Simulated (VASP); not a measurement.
# TiC (Fm-3m) in VASP: a series of runs

TiC is run at these levels: r2SCAN; tasks: single point.

Program: VASP 6.6.1. These are calculated values, not measurements. Logs are shortened: lines on timing, memory, paths and dates and some standing lists are left out, and cuts for length are marked.

## 1. The cell of the first run

It takes space group Fm-3m (No. 225, cubic). The conventional cell has a = 4.319 Å, b = 4.319 Å, c = 4.319 Å, α = 90.00°, β = 90.00°, γ = 90.00°. Ti (site symmetry m-3m) has 6 C at 2.16 Å within 2.9 Å. Within 2.9 Å of C (site symmetry m-3m) lie 6 Ti at 2.16 Å.

## 2. Single point, r2SCAN

POSCAR

```
TiC
1.0
    0.0000000000      2.1593000000      2.1593000000
    2.1593000000      0.0000000000      2.1593000000
    2.1593000000      2.1593000000      0.0000000000
Ti C
1 1
Direct
    0.0000000000      0.0000000000      0.0000000000
    0.5000000000      0.5000000000      0.5000000000
```

INCAR.step1

```
ALGO = Normal ; EDIFF = 1E-5
ENCUT = 660 ; GGA = PE
GGA_COMPAT = False ; ISMEAR = 1
LASPH = True ; LCHARG = False
LREAL = False ; LWAVE = True
NBANDS = 15 ; NELM = 120
PREC = Accurate ; SIGMA = 0.05
```

INCAR.step2

```
ALGO = Normal ; EDIFF = 1E-6
ENCUT = 660 ; GGA_COMPAT = False
ISIF = 2 ; ISMEAR = 1
ISTART = 1 ; LASPH = True
LCHARG = False ; LMIXTAU = True
LREAL = False ; LWAVE = False
METAGGA = R2SCAN ; NBANDS = 15
NELM = 120 ; PREC = Accurate
SIGMA = 0.05
```

KPOINTS

```
k-points
0
Gamma
  12 12 12
```

Potentials or basis: VASP PAW PBE potentials, release 64 (Ti_sv, C).

Run with:

```
$ cat potpaw_PBE.64/Ti_sv/POTCAR potpaw_PBE.64/C/POTCAR > POTCAR
$ cp INCAR.step1 INCAR
$ mpirun -np 1 vasp_std > vasp.out
$ cp INCAR.step2 INCAR
$ mpirun -np 1 vasp_std > vasp.out
```

OUTCAR:

```text
EDIFF = 1E-6
   ENCUT = 660
   ISIF = 2
   ISMEAR = 1
   ISTART = 1
   LASPH = True
   LREAL = False
   METAGGA = R2SCAN
   NELM = 120
   PREC = Accurate

 ion  position               nearest neighbor table
   1  0.000  0.000  0.000-   2 2.16   2 2.16   2 2.16   2 2.16   2 2.16   2 2.16
   2  0.500  0.500  0.500-   1 2.16   1 2.16   1 2.16   1 2.16   1 2.16   1 2.16

  LATTYP: Found a face centered cubic cell.
 ALAT       =     4.3186000000

  Lattice vectors:

 A1 = (   0.0000000000,   2.1593000000,   2.1593000000)
 A2 = (   2.1593000000,   0.0000000000,   2.1593000000)
 A3 = (   2.1593000000,   2.1593000000,   0.0000000000)

Analysis of symmetry for initial positions (statically):
=====================================================================
 Subroutine PRICEL returns:
 Original cell was already a primitive cell.

 Routine SETGRP: Setting up the symmetry group for a
 face centered cubic supercell.

 Subroutine GETGRP returns: Found 48 space group operations
 (whereof 48 operations were pure point group operations)
 out of a pool of 48 trial point group operations.

The static configuration has the point symmetry O_h .

Analysis of symmetry for dynamics (positions and initial velocities):
=====================================================================
 Subroutine PRICEL returns:
 Original cell was already a primitive cell.

 Routine SETGRP: Setting up the symmetry group for a
 face centered cubic supercell.

 Subroutine GETGRP returns: Found 48 space group operations
 (whereof 48 operations were pure point group operations)
 out of a pool of 48 trial point group operations.

The dynamic configuration has the point symmetry O_h .

 Subroutine INISYM returns: Found 48 space group operations
 (whereof 48 operations are pure point group operations),
 and found     1 'primitive' translations

----------------------------------------------------------------------------------------

                                     Primitive cell

  volume of cell :      20.1358

  direct lattice vectors                    reciprocal lattice vectors
     0.000000000  2.159300000  2.159300000    -0.231556523  0.231556523  0.231556523
     2.159300000  0.000000000  2.159300000     0.231556523 -0.231556523  0.231556523
     2.159300000  2.159300000  0.000000000     0.231556523  0.231556523 -0.231556523

  length of vectors
     3.053711345  3.053711345  3.053711345     0.401067663  0.401067663  0.401067663

  position of ions in fractional coordinates (direct lattice)
     0.000000000  0.000000000  0.000000000
     0.500000000  0.500000000  0.500000000

  ion indices of the primitive-cell ions
   primitive index   ion index
                 1           1
                 2           2

----------------------------------------------------------------------------------------

 KPOINTS: k-points

Automatic generation of k-mesh.
 Grid dimensions read from file:
 generate k-points for:   12   12   12

 Generating k-lattice:

  Cartesian coordinates                     Fractional coordinates (reciprocal lattice)
    -0.019296377  0.019296377  0.019296377     0.083333333  0.000000000  0.000000000
     0.019296377 -0.019296377  0.019296377     0.000000000  0.083333333  0.000000000
     0.019296377  0.019296377 -0.019296377     0.000000000  0.000000000  0.083333333

  Length of vectors
     0.033422305  0.033422305  0.033422305

  Shift w.r.t. Gamma in fractional coordinates (k-lattice)
     0.000000000  0.000000000  0.000000000

 Subroutine IBZKPT returns following result:
 ===========================================

 Found     72 irreducible k-points:

 Following reciprocal coordinates:
            Coordinates               Weight
  0.000000  0.000000  0.000000      1.000000
  0.083333  0.000000  0.000000      8.000000
  0.166667  0.000000  0.000000      8.000000
  0.250000  0.000000  0.000000      8.000000
  0.333333  0.000000  0.000000      8.000000
  0.416667  0.000000  0.000000      8.000000
[... 16 lines left out ...]
  0.500000  0.166667  0.000000     24.000000
 -0.416667  0.166667  0.000000     24.000000
 [... further k-points ...]
   k-points           NKPTS =     72   k-points in BZ     NKDIM =     72   number of bands    NBANDS=     15
   number of dos      NEDOS =    301   number of ions     NIONS =      2
   total plane-waves  NPLWV =  21952
   dimension x,y,z NGX =    28 NGY =   28 NGZ =   28
   dimension x,y,z NGXF=    56 NGYF=   56 NGZF=   56
   ions per type =               1   1
   NGX,Y,Z   is equivalent  to a cutoff of  15.24, 15.24, 15.24 a.u.
   NGXF,Y,Z  is equivalent  to a cutoff of  30.49, 30.49, 30.49 a.u.
 SYSTEM =  unknown system
   PREC   = accura    normal or accurate (medium, high low for compatibility)
   ISTART =      1    job   : 0-new  1-cont  2-samecut
   ICHARG =      0    charge: 1-file 2-atom 10-const
   ISPIN  =      1    spin polarized calculation?
   LNONCOLLINEAR =      F non collinear calculations
   LSORBIT =      F    spin-orbit coupling
   LASPH  =      T    aspherical Exc in radial PAW
   ENCUT  =  660.0 eV  48.51 Ry    6.96 a.u.   6.40  6.40  6.40*2*pi/ulx,y,z
   NELM   =    120;   NELMIN=  2; NELMDL=  0     # of ELM steps
   EDIFF  = 0.1E-05   stopping-criterion for ELM
   LREAL  =      F    real-space projection
   EDIFFG = 0.1E-04   stopping-criterion for IOM
   NSW    =      0    number of steps for IOM
   IBRION =     -1    ionic relax: 0-MD 1-quasi-New 2-CG
   NFREE  =      0    steps in history (QN), initial steepest desc. (CG)
   ISIF   =      2    stress and relaxation
   ISYM   =      2    0-nonsym 1-usesym 2-fastsym
   POTIM  = 0.5000    time-step for ionic-motion
   TEBEG  =    0.0;   TEEND  =   0.0 temperature during run
   PSTRESS=    0.0 pullay stress
   NELECT =      16.0000    total number of electrons
   NUPDOWN=      -1.0000    fix difference up-down
   EMIN   =  10.00;   EMAX   =-10.00  energy-range for DOS
   EFERMI =   0.00;   METHOD = LEGACY
   ISMEAR =     1;   SIGMA  =   0.05  broadening in eV -4-tet -1-fermi 0-gaus
   EFERMI_NEDOS =   21; number of points for ismear=-14 and -15
   IALGO  =     38    algorithm
   IMIX   =      4    mixing-type and parameters
     AMIX     =   0.40;   BMIX     =  1.00
     AMIX_MAG =   1.60;   BMIX_MAG =  1.00
  volume/ion in A,a.u.               =      10.07        67.94
  Fermi-wavevector in a.u.,A,eV,Ry     =   1.516323  2.865436 31.283015  2.299237
  Thomas-Fermi vector in A             =   2.625728
   LORBIT       =      0    0 simple, 1 ext, 2 COOP (PROOUT), +10 PAW based schemes
   METAGGA = R2SCAN    functional components
   LHFCALC =     F    Hartree Fock is set to
   AEXX    =    0.0000 exact exchange contribution
   IVDW    =     0    specifies the selected vdW correction
   LEPSILON=     F    determine dielectric tensor
   LRPA    =     F    only Hartree local field effects (RPA)
 non-spin polarized calculation
 Methfessel and Paxton  Order N= 1 SIGMA  =   0.05
  energy-cutoff  :      660.00
  volume of cell :       20.14
 maximum number of plane-waves:       794
 NGX is ok and might be reduce to    28

 number of electron      16.0000001 magnetization

 Free energy of the ion-electron system (eV)
  ---------------------------------------------------
  ext. energy  EPLUGINS =         0.00000000
  ---------------------------------------------------
  free energy    TOTEN  =       -24.87130837 eV

  energy without entropy =      -24.87129865  energy(sigma->0) =      -24.87130513

 E-fermi :   9.7100     XC(G=0): -13.6400

 val. band max:        9.6241794747   @ k =   0.0833   0.0000   0.0000
 cond. band min:       9.7119905882   @ k =   0.4167   0.3333   0.0000
 fundamental gap:      0.0878111135
 Fermi energy:         9.7099858855

 k-point     1 :       0.0000    0.0000    0.0000
  band No.  band energies     occupation
      1     -49.3585      2.00000
      2     -24.3328      2.00000
      3     -24.3328      2.00000
      4     -24.3328      2.00000
      5      -3.6530      2.00000
      6      10.4607     -0.00000
      7      10.4607     -0.00000
      8      10.4607     -0.00000
      9      11.2715      0.00000
     10      11.2715      0.00000
     11      11.2715      0.00000
     12      11.3302      0.00000
     13      11.3302      0.00000
     14      20.9280      0.00000
     15      24.4630      0.00000

 k-point     2 :       0.0833    0.0000    0.0000
  band No.  band energies     occupation
      1     -49.3533      2.00000
      2     -24.3698      2.00000
      3     -24.3361      2.00000
      4     -24.3361      2.00000
      5      -3.4909      2.00000
      6       9.6242      2.03570
      7       9.8239     -0.00587
      8       9.8239     -0.00586
      9      10.7278      0.00000
     10      10.7278      0.00000
     11      11.7350      0.00000
     12      12.7524      0.00000
     13      12.7524      0.00000
     14      21.2215      0.00000
     15      24.4894      0.00000

 k-point     3 :       0.1667    0.0000    0.0000
  band No.  band energies     occupation
      1     -49.3391      2.00000
      2     -24.4697      2.00000
      3     -24.3450      2.00000
      4     -24.3450      2.00000
      5      -3.0221      2.00000
      6       8.2222      2.00000
      7       8.6702      2.00000
      8       8.6703      2.00000
      9      11.0484      0.00000
     10      11.0484      0.00000
     11      12.2147      0.00000
     12      14.2711      0.00000
     13      14.2711      0.00000
     14      21.7547      0.00000
     15      24.4314      0.00000
[... 343 lines left out ...]
 k-point    23 :       0.5000    0.1667    0.0000
  band No.  band energies     occupation
      1     -49.2737      2.00000
      2     -24.8036      2.00000
      3     -24.4587      2.00000
      4     -24.4139      2.00000
      5      -0.4924      2.00000
      6       4.2853      2.00000
      7       6.4030      2.00000
      8       6.9304      2.00000
      9      11.9989      0.00000
     10      12.8942      0.00000
     11      13.7982      0.00000
     12      16.7329      0.00000
     13      17.0486      0.00000
     14      20.6435      0.00000
     15      24.9230      0.00000

 k-point    24 :      -0.4167    0.1667    0.0000
  band No.  band energies     occupation
      1     -49.2724      2.00000
      2     -24.8090      2.00000
      3     -24.4769      2.00000
      4     -24.4007      2.00000
      5      -0.3395      2.00000
      6       4.1066      2.00000
      7       6.4246      2.00000
      8       6.6788      2.00000
      9      12.5590      0.00000
     10      12.6555      0.00000
     11      13.7580      0.00000
     12      16.5554      0.00000
     13      17.5927      0.00000
     14      20.2770      0.00000
     15      24.6686      0.00000

 [... further k-points ...]
[... 5 lines left out ...]
  --------------------------------------------------------------------------------------
  -------------------------------------------------------------------------------------
  Total        0.3079687      0.3079687      0.3079687      0.0000000      0.0000000     -0.0000000
  in kB       24.5046352     24.5046352     24.5046352      0.0000000      0.0000000     -0.0000000
  external PRESSURE =      24.5046352 kB  Pullay stress =       0.0000000 kB

 VOLUME and BASIS-vectors are now :
 -----------------------------------------------------------------------------
  energy-cutoff  :      660.00
  volume of cell :       20.14
      direct lattice vectors                 reciprocal lattice vectors
     0.000000000  2.159300000  2.159300000    -0.231556523  0.231556523  0.231556523
     2.159300000  0.000000000  2.159300000     0.231556523 -0.231556523  0.231556523
     2.159300000  2.159300000  0.000000000     0.231556523  0.231556523 -0.231556523

 POSITION                                       TOTAL-FORCE (eV/Angst)
 -----------------------------------------------------------------------------------
      0.00000      0.00000      0.00000        -0.000000      0.000000      0.000000
      2.15930      2.15930      2.15930         0.000000     -0.000000     -0.000000
 -----------------------------------------------------------------------------------
    total drift:                               -0.000000      0.000000      0.000000

  FREE ENERGIE OF THE ION-ELECTRON SYSTEM (eV)
  ---------------------------------------------------
  free  energy   TOTEN  =       -24.8713083696 eV

  energy  without entropy=      -24.8712986518  energy(sigma->0) =      -24.87130513
```

It took 2.5 min on 1 thread of Intel Xeon (Emerald Rapids), shared host; peak memory 0.19 GiB.

What came out:

- Free energy: -24.8713 eV
- Pressure: 2.5 GPa
- Band gap on the k mesh: zero (bands 8 and 9 overlap by 1.32 eV)

Caveat: the PAW data sets were made with another functional, which shifts forces and pressure a little.

## 3. Single point, r2SCAN

POSCAR is that of step 2.

INCAR.step1

```
SYSTEM = TiC
PREC = Accurate ; ENCUT = 660
ISMEAR = 1 ; SIGMA = 0.15
LREAL = .FALSE. ; LASPH = .TRUE.
NELM = 120 ; NBANDS = 15
GGA = PE ; ALGO = Normal
EDIFF = 1E-5 ; LWAVE = .TRUE.
LCHARG = .FALSE. ; GGA_COMPAT = .FALSE.
```

INCAR.step2

```
SYSTEM = TiC
PREC = Accurate ; ENCUT = 660
EDIFF = 1E-6 ; ISMEAR = 1
SIGMA = 0.15 ; LREAL = .FALSE.
LASPH = .TRUE. ; NELM = 120
ALGO = Normal ; ISIF = 2
LWAVE = .FALSE. ; LCHARG = .FALSE.
METAGGA = R2SCAN ; LMIXTAU = .TRUE.
NBANDS = 15 ; ISTART = 1
GGA_COMPAT = .FALSE.
```

KPOINTS

```
regular mesh
0
G
  12 12 12
  0 0 0
```

Potentials or basis: VASP PAW PBE potentials, release 64 (Ti_sv, C).

Run with:

```
$ cat potpaw_PBE.64/Ti_sv/POTCAR potpaw_PBE.64/C/POTCAR > POTCAR
$ cp INCAR.step1 INCAR
$ mpirun -np 1 vasp_std > vasp.out
$ cp INCAR.step2 INCAR
$ mpirun -np 1 vasp_std > vasp.out
```

It took 3.2 min on 1 thread of Intel Xeon 8481C, shared host; peak memory 0.19 GiB.

Results (log left out):

```yaml
Free_energy: -24.8715 eV
Pressure: 2.5 GPa
Band_gap_on_the_k_mesh: zero (bands 8 and 9 overlap by 1.32 eV)
```

Levels at points of the mesh, in eV from the Fermi level:
```tsv
k point	band 6	band 7	band 8	band 9	band 10	band 11
(0.00, 0.00, 0.00)	0.78	0.78	0.78	1.59	1.59	1.59
(0.50, 0.00, 0.00)	-6.22	-3.24	-3.24	3.09	3.09	4.34
(0.50, 0.50, 0.00)	-3.78	-1.63	-0.22	-0.22	2.68	3.73
```

Caveat: the PAW data sets were made with another functional, which shifts forces and pressure a little.

The gap in the log of VASP goes by the Fermi energy; the results here count the filled bands.